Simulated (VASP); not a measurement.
Here is a VASP 6.6.1 calculation.

File POSCAR:

```
ZrO2
1.0
    0.0000000000      2.5177927026      2.5177927026
    2.5177927026      0.0000000000      2.5177927026
    2.5177927026      2.5177927026      0.0000000000
Zr O
1 2
Direct
    0.0000000000      0.0000000000      0.0000000000
    0.7500000000      0.7500000000      0.7500000000
    0.2500000000      0.2500000000      0.2500000000
```

Contents of INCAR.step1:

```
PREC     = Accurate       # precision mode
ENCUT    = 580            # plane-wave cutoff, eV
EDIFF    = 1E-5           # SCF threshold, eV
ISMEAR   = -1             # smearing method
SIGMA    = 0.05           # smearing width, eV
LREAL    = F              # projectors in reciprocal space
LASPH    = T              # aspherical terms in the spheres
NELM     = 120            # most SCF steps
ALGO     = Normal         # electronic algorithm
ISIF     = 2              # what is computed and relaxed
LWAVE    = T              # write WAVECAR
NBANDS   = 19             # bands
GGA      = PE             # functional
GGA_COMPAT= F
```

File INCAR.step2:

```
PREC     = Accurate       # precision mode
ENCUT    = 580            # plane-wave cutoff, eV
EDIFF    = 1E-6           # SCF threshold, eV
ISMEAR   = -1             # smearing method
SIGMA    = 0.05           # smearing width, eV
LREAL    = F              # projectors in reciprocal space
LASPH    = T              # aspherical terms in the spheres
NELM     = 120            # most SCF steps
ALGO     = Normal         # electronic algorithm
ISIF     = 2              # what is computed and relaxed
LWAVE    = F              # write WAVECAR
LCHARG   = T              # write CHGCAR
METAGGA  = R2SCAN         # meta-GGA
LHFCALC  = T              # exact exchange
AEXX     = 0.5            # exact-exchange fraction
LMIXTAU  = T            
PRECFOCK = Normal       
LELF     = T              # ELF
LVHAR    = T            
NBANDS   = 19             # bands
ISTART   = 1            
GGA_COMPAT= F
```

File KPOINTS:

```
Automatic mesh
0
Gamma
  5 5 5
```

Potentials or basis: VASP PAW PBE potentials, release 64 (Zr_sv, O).

Run with:

```console
$ cat potpaw_PBE.64/Zr_sv/POTCAR potpaw_PBE.64/O/POTCAR > POTCAR
$ cp INCAR.step1 INCAR
$ mpirun -np 1 vasp_std > vasp.out
$ cp INCAR.step2 INCAR
$ mpirun -np 1 vasp_std > vasp.out
```

Task: What does it give for the pressure?

Result: 0.3 GPa.

Task: Predict the band gap on the k mesh.

Result: 8.84 eV (least direct gap 9.28 eV).

Caveat: the k points lie up to 0.43 Å⁻¹ apart; the PAW data sets were made with another functional, which shifts forces and pressure a little; an odd mesh through Γ misses points on the zone boundary, where band edges can lie.

The r2SCAN50 single point behind this (3 atoms in its input) took 55 min of wall time on one MPI rank of virtual AMD Turin. The host was shared with other jobs, which can slow a run.
